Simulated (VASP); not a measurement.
Set up this calculation in VASP 6.6.1, as the native input.

```
Task                   : single point
Functional             : PBE
Potentials or basis    : VASP PAW PBE potentials, release 64 (K_sv, Pd, Se, I)
Cutoff                 : 500 eV
k mesh                 : 3 × 3 × 2
Occupations            : gaussian, width 0.15 eV
Spin                   : no spin polarisation
Dipole correction      : no
Further INCAR settings : ALGO = Normal; EDIFF = 1e-06; NBANDS = 33
```

The structure of KPd2Se2I lies in POSCAR:

```
KPd2Se2I
1.0
    4.0645593430      0.0000000000      0.0000000000
    0.0000000000      4.0645593430      0.0000000000
    0.0000000000      0.0000000000      9.9407567424
K Pd Se I
1 2 2 1
Direct
    0.5000000000      0.5000000000      0.5000000000
    0.5000000000      0.5000000000      0.8634257969
    0.5000000000      0.5000000000      0.1365742031
    0.0000000000      0.0000000000      0.1280301853
    0.0000000000      0.0000000000      0.8719698147
    0.0000000000      0.0000000000      0.5000000000
```

The cell was generated, and may not be a known phase.

These files were run (other wordings do the same):

INCAR

```
  PREC = Accurate
  ENCUT = 500
  EDIFF = 1E-6
  ISMEAR = 0
  SIGMA = 0.15
  LREAL = False
  LASPH = True
  NELM = 120
  ALGO = Normal
  ISIF = 2
  LWAVE = False
  LCHARG = False
  GGA = PE
  NBANDS = 33
  GGA_COMPAT = False
```

KPOINTS

```
regular mesh
0
Gamma
  3 3 2
```

Potentials or basis: VASP PAW PBE potentials, release 64 (K_sv, Pd, Se, I).

The run is started by

```bash
$ cat potpaw_PBE.64/K_sv/POTCAR potpaw_PBE.64/Pd/POTCAR potpaw_PBE.64/Se/POTCAR potpaw_PBE.64/I/POTCAR > POTCAR
$ mpirun -np 1 vasp_std > vasp.out
```

Results of the run:

| Item | Value |
| --- | --- |
| Pressure | 0.2 GPa |
| Largest force | 0.020 eV/Å |
| Band gap on the k mesh | zero (bands 24 and 25 overlap by 0.82 eV) |

Caveat: the k points lie up to 0.52 Å⁻¹ apart, too coarse for converged energies and pressures of a metal; spin-orbit coupling is left out, which moves the levels of the heavy elements.

Run time: 47 s on 1 thread of Intel(R) Xeon(R) Processor (Emerald Rapids), on a shared host, peak memory 0.26 GiB.
